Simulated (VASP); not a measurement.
# MnS (F-43m) in VASP: further runs, part 2 of 2

VASP 6.6.1.

**4. Relaxation of cell and atoms, PBE, collinear spin, ferromagnetic start**

This run uses another cell than the first one, of 21.95 Å³/atom.

File INCAR:

```
  PREC = Accurate
  ENCUT = 600
  EDIFF = 1E-7
  ISMEAR = 0
  SIGMA = 0.1
  LREAL = F
  LASPH = T
  NELM = 150
  ALGO = Normal
  ISIF = 3
  LWAVE = F
  LCHARG = F
  ISPIN = 2
  MAGMOM = 4.57 0.13
  LORBIT = 11
  LMAXMIX = 4
  GGA = PE
  IBRION = 2
  NSW = 100
  EDIFFG = -0.005
```

File KPOINTS:

```
regular mesh
0
Gamma
  14 14 14
```

File POSCAR:

```
MnS
1.0
    0.0000000000      2.8000000000      2.8000000000
    2.8000000000      0.0000000000      2.8000000000
    2.8000000000      2.8000000000      0.0000000000
Mn S
1 1
Direct
    0.0000000000      0.0000000000      0.0000000000
    0.7500000000      0.7500000000      0.7500000000
```

Potentials or basis: VASP PAW PBE potentials, release 64 (Mn_pv, S).

Started as:

```console
$ cat potpaw_PBE.64/Mn_pv/POTCAR potpaw_PBE.64/S/POTCAR > POTCAR
$ mpirun -np 1 vasp_std > vasp.out
```

OUTCAR:

```text
PREC = Accurate
   ENCUT = 600
   EDIFF = 1E-7
   ISMEAR = 0
   LREAL = F
   LASPH = T
   NELM = 150
   ISIF = 3
   ISPIN = 2
   LORBIT = 11
   GGA = PE
   IBRION = 2
   NSW = 100
   EDIFFG = -0.005

 ion  position               nearest neighbor table
   1  0.000  0.000  0.000-   2 2.42   2 2.42   2 2.42   2 2.42
   2  0.750  0.750  0.750-   1 2.42   1 2.42   1 2.42   1 2.42

  LATTYP: Found a face centered cubic cell.
 ALAT       =     5.6000000000

  Lattice vectors:

 A1 = (   0.0000000000,   2.8000000000,   2.8000000000)
 A2 = (   2.8000000000,   0.0000000000,   2.8000000000)
 A3 = (   2.8000000000,   2.8000000000,   0.0000000000)

Analysis of symmetry for initial positions (statically):
=====================================================================
 Subroutine PRICEL returns:
 Original cell was already a primitive cell.

 Routine SETGRP: Setting up the symmetry group for a
 face centered cubic supercell.

 Subroutine GETGRP returns: Found 24 space group operations
 (whereof 24 operations were pure point group operations)
 out of a pool of 48 trial point group operations.

The static configuration has the point symmetry T_d .

Analysis of symmetry for dynamics (positions and initial velocities):
=====================================================================
 Subroutine PRICEL returns:
 Original cell was already a primitive cell.

 Routine SETGRP: Setting up the symmetry group for a
 face centered cubic supercell.

 Subroutine GETGRP returns: Found 24 space group operations
 (whereof 24 operations were pure point group operations)
 out of a pool of 48 trial point group operations.

The dynamic configuration has the point symmetry T_d .

Analysis of structural, dynamic, and magnetic symmetry:
=====================================================================
 Subroutine PRICEL returns:
 Original cell was already a primitive cell.

 Routine SETGRP: Setting up the symmetry group for a
 face centered cubic supercell.

 Subroutine GETGRP returns: Found 24 space group operations
 (whereof 24 operations were pure point group operations)
[... 154 lines left out ...]

  FORCE on cell =-STRESS in cart. coord.  units (eV):
  Direction    XX          YY          ZZ          XY          YZ          ZX
  --------------------------------------------------------------------------------------
  -------------------------------------------------------------------------------------
  Total        0.3071935      0.3071935      0.3071935      0.0000000      0.0000000     -0.0000000
  in kB       11.2103341     11.2103341     11.2103341      0.0000000      0.0000000     -0.0000000
  external PRESSURE =      11.2103341 kB  Pullay stress =       0.0000000 kB
[... 59 lines left out ...]
--------------------------------------- Ionic step        3  -------------------------------------------

 number of electron      18.9999986 magnetization       4.9664447

 Free energy of the ion-electron system (eV)
  ---------------------------------------------------
  ext. energy  EPLUGINS =         0.00000000
  ---------------------------------------------------
  free energy    TOTEN  =       -14.08650681 eV

  energy without entropy =      -14.08374521  energy(sigma->0) =      -14.08512601

 E-fermi :   4.3385     XC(G=0):  -9.2010

 val. band max:        4.2889775548   @ k =  -0.1429   0.0714   0.0000
 cond. band min:       4.3401915722   @ k =   0.0714   0.0714   0.0000
 fundamental gap:      0.0512140174
 Fermi energy:         4.3385175053

 spin component 1

 k-point     1 :       0.0000    0.0000    0.0000
  band No.  band energies     occupation
      1     -46.4783      1.00000
      2     -46.4783      1.00000
      3     -46.4783      1.00000
      4      -9.4685      1.00000
      5      -0.4984      1.00000
      6      -0.4984      1.00000
      7      -0.4984      1.00000
      8       1.1044      1.00000
      9       1.1044      1.00000
     10       4.4729      0.02872
     11       4.4729      0.02872
     12       4.4729      0.02872
     13       5.1817      0.00000
     14      10.1133      0.00000
[... 403 lines left out ...]
      4      -9.1040      1.00000
      5      -0.9882      1.00000
      6      -0.3520      1.00000
      7      -0.3235      1.00000
      8       1.0133      1.00000
      9       1.1777      1.00000
     10       2.6664      1.00000
     11       3.5438      1.00000
     12       3.6700      1.00000
     13       7.3085      0.00000
     14       9.3161      0.00000
     15      10.7677      0.00000

 [... further k-points ...]

 spin component 2

 k-point     1 :       0.0000    0.0000    0.0000
  band No.  band energies     occupation
      1     -41.8471      1.00000
      2     -41.8471      1.00000
      3     -41.8471      1.00000
      4      -9.1607      1.00000
      5       1.0922      1.00000
      6       1.0922      1.00000
      7       1.0922      1.00000
      8       5.1748      0.00000
      9       5.1748      0.00000
     10       6.2229      0.00000
     11       7.2848      0.00000
     12       7.2848      0.00000
     13       7.2848      0.00000
     14      11.1454      0.00000
[... 444 lines left out ...]
  FREE ENERGIE OF THE ION-ELECTRON SYSTEM (eV)
  ---------------------------------------------------
  free  energy   TOTEN  =       -14.0865068148 eV

  energy  without entropy=      -14.0837452099  energy(sigma->0) =      -14.08512601

 reached required accuracy - stopping structural energy minimisation

 total charge

# of ion       s       p       d       tot
------------------------------------------
    1        0.256   6.203   4.893  11.353
    2        1.314   2.443   0.000   3.757
--------------------------------------------------
tot          1.571   8.646   4.893  15.110

 magnetization (x)

# of ion       s       p       d       tot
------------------------------------------
    1        0.049   0.064   4.252   4.365
    2        0.012   0.079   0.000   0.091
--------------------------------------------------
tot          0.061   0.143   4.252   4.456
```

CONTCAR:

```text
MnS
   1.00000000000000
     0.0000000000000000    2.8222047386733951    2.8222047386733951
     2.8222047386733951    0.0000000000000000    2.8222047386733951
     2.8222047386733951    2.8222047386733951    0.0000000000000000
  Mn              S
     1     1
Direct
     0.0000000000000000    0.0000000000000000    0.0000000000000000
     0.7500000000000000    0.7500000000000000    0.7500000000000000

  0.00000000E+00  0.00000000E+00  0.00000000E+00
  0.00000000E+00  0.00000000E+00  0.00000000E+00
```

It took 4.1 min on 1 thread of Intel Xeon Platinum 8259CL at 2.50GHz (Skylake/Cascade Lake), shared host; peak memory 0.3 GiB.

Results:

- Free energy: -14.0865 eV
- Relaxed volume: 22.48 Å³/atom
- Relaxed cell: a = 3.991 Å, b = 3.991 Å, c = 3.991 Å, α = 60.00°, β = 60.00°, γ = 60.00°
- Space group after relaxing (to 0.1 Å): F-43m (No. 216)
- Energy gained by relaxing: 1.9 meV/atom
- Ionic steps: 3
- Pressure after relaxing: 0.0 GPa
- Band gap on the k mesh: zero (filled and empty bands overlap)
- Net moment: 4.97 μB per cell
- Site moments: Mn +4.37; S +0.09 μB
- Valence electrons inside the program's atomic spheres: Mn 11.35; S 3.76

Step by step:
```
step  energy change (eV)  largest force (eV/Å)  pressure (GPa)  volume (Å³)
   1              0.0000                0.0000            1.12        43.90
   2             -0.0037                0.0000            0.08        44.89
   3             -0.0037                0.0000            0.02        44.96
```

Final structure:
```yaml
crystal:
  lattice:
    - [0.00000, 2.82220, 2.82220]
    - [2.82220, 0.00000, 2.82220]
    - [2.82220, 2.82220, 0.00000]
  atoms:
    - { symbol: Mn, position: [0.00000, 0.00000, 0.00000] }
    - { symbol: S, position: [0.75000, 0.75000, 0.75000] }
```

Caveat: a cell with one magnetic atom can't hold antiferromagnetic order, which such compounds often take; semilocal functionals often make such compounds metallic where correlation or magnetic order opens a gap, which also shifts bond lengths. Zero-point motion and thermal expansion aren't in these numbers.

**5. Single point, PBE, collinear spin, ferromagnetic start (23.15 Å³/atom)**

This run uses another cell than the first one, of 23.15 Å³/atom.

File INCAR:

```
  PREC = Accurate
  ENCUT = 520
  EDIFF = 1E-6
  ISMEAR = 0
  SIGMA = 0.1
  LREAL = F
  LASPH = T
  NELM = 150
  ALGO = Normal
  ISIF = 2
  LWAVE = F
  LCHARG = F
  ISPIN = 2
  MAGMOM = 4.63 0.14
  LORBIT = 11
  LMAXMIX = 4
  GGA = PE
  NBANDS = 20
```

KPOINTS is that of step 4.

File POSCAR:

```
MnS
1.0
    0.0000000000      2.8501853828      2.8501853828
    2.8501853828      0.0000000000      2.8501853828
    2.8501853828      2.8501853828      0.0000000000
Mn S
1 1
Direct
    0.0000000000      0.0000000000      0.0000000000
    0.2500000000      0.2500000000      0.2500000000
```

Started as:

```console
$ cat potpaw_PBE.64/Mn_pv/POTCAR potpaw_PBE.64/S/POTCAR > POTCAR
$ mpirun -np 1 vasp_std > vasp.out
```

Run time: 4.2 min. Hardware: 1 thread of Intel Xeon 8259CL, shared host; peak memory 0.28 GiB.

It converged, with:

| Quantity | Value |
| --- | --- |
| Free energy | -14.0807 eV |
| Pressure | -1.5 GPa |
| Net moment | 4.99 μB per cell |
| Site moments | Mn +4.39; S +0.09 μB |
| Valence electrons inside the program's atomic spheres | Mn 11.33; S 3.75 |

Levels at points of the mesh, in eV from the Fermi level:
Spin up:
```
           k point  band 8  band 9  band 10  band 11  band 12  band 13  band 14  band 15  band 16  band 17
(0.00, 0.00, 0.00)   -3.26   -3.26     0.02     0.02     0.02     0.72     5.71     5.71     5.71    10.44
(0.50, 0.00, 0.00)   -3.17   -3.17    -2.98    -0.92    -0.92     2.72     6.12     6.12     6.55    10.59
(0.50, 0.50, 0.00)   -3.23   -3.08    -2.80    -2.22    -2.22     2.63     4.14     8.66    10.23    10.23
```
Spin down:
```
           k point  band 5  band 6  band 7  band 8  band 9  band 10
(0.00, 0.00, 0.00)   -3.17   -3.17   -3.17    0.84    0.84     1.77
(0.50, 0.00, 0.00)   -4.94   -3.11   -3.11    0.90    0.95     0.95
(0.50, 0.50, 0.00)   -4.86   -3.23   -3.23    0.11    0.85     1.23
```

Caveat: a cell with one magnetic atom can't hold antiferromagnetic order, which such compounds often take; semilocal functionals often make such compounds metallic where correlation or magnetic order opens a gap, which also shifts bond lengths.

**6. Overview**

```csv
task,cell,cutoff (eV),gap on the mesh (eV),pressure (GPa),moment (μB)
single point,"a = 3.910 Å, angles 60.0°, 2 atoms",520,none,2.7,4.80
single point,"a = 3.951 Å, angles 60.0°, 2 atoms",520,none,1.4,4.91
relaxation of cell and atoms,"relaxed from a = 3.960 Å, angles 60.0°, 2 atoms",600,none,0.0,4.97
single point,"a = 4.031 Å, angles 60.0°, 2 atoms",520,-,-1.5,4.99
```

Alike in all rows: level PBE; potentials or basis VASP PAW PBE potentials, release 64 (Mn_pv, S); spin collinear, ferromagnetic start; k mesh 14 × 14 × 14; smearing gaussian 0.1 eV.

Caveats: a cell with one magnetic atom can't hold antiferromagnetic order, which such compounds often take; semilocal functionals often make such compounds metallic where correlation or magnetic order opens a gap, which also shifts bond lengths.

Total energies depend on the potentials used, so only differences within one code and one set of settings carry meaning.
